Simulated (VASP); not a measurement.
**Ge: single point with PBEsol**

Ge:

```
CELL_PARAMETERS angstrom
0.00000 2.83789 2.83789
2.83789 0.00000 2.83789
2.83789 2.83789 0.00000
ATOMIC_POSITIONS crystal
Ge 0.00000 0.00000 0.00000
Ge 0.25000 0.25000 0.25000
```

```
Program                 : VASP 6.6.1
Task                    : single point
Functional              : PBEsol
Potentials or basis     : VASP PAW PBE potentials, release 64 (Ge_d)
Cutoff                  : 410 eV
k mesh                  : 12 × 12 × 12
Occupations             : gaussian, width 0.1 eV
Spin                    : no spin polarisation
Dipole correction       : no
k mesh for the DOS      : 18 × 18 × 18
Occupations for the DOS : tetrahedron
Further INCAR settings  : ALGO = Normal; EDIFF = 1e-06; NBANDS = 21
```

```yaml
Valence_electrons_inside_the_program's_atomic_spheres: Ge 12.40
```

Levels at points of the mesh, in eV from the Fermi level:
```
           k point  band 11  band 12  band 13  band 14  band 15  band 16  band 17  band 18
(0.00, 0.00, 0.00)   -12.72    -0.09     0.00     0.00     0.00     2.54     2.54     2.54
(0.50, 0.00, 0.00)   -10.65    -7.58    -1.39    -1.39     0.10     3.72     3.72     6.97
(0.50, 0.50, 0.00)    -8.86    -8.86    -3.05    -3.05     0.68     0.68     9.42     9.42
```

Wall time 100 s on 1 thread of Intel(R) Xeon(R) Processor (Emerald Rapids), on a shared host, peak memory 0.22 GiB.
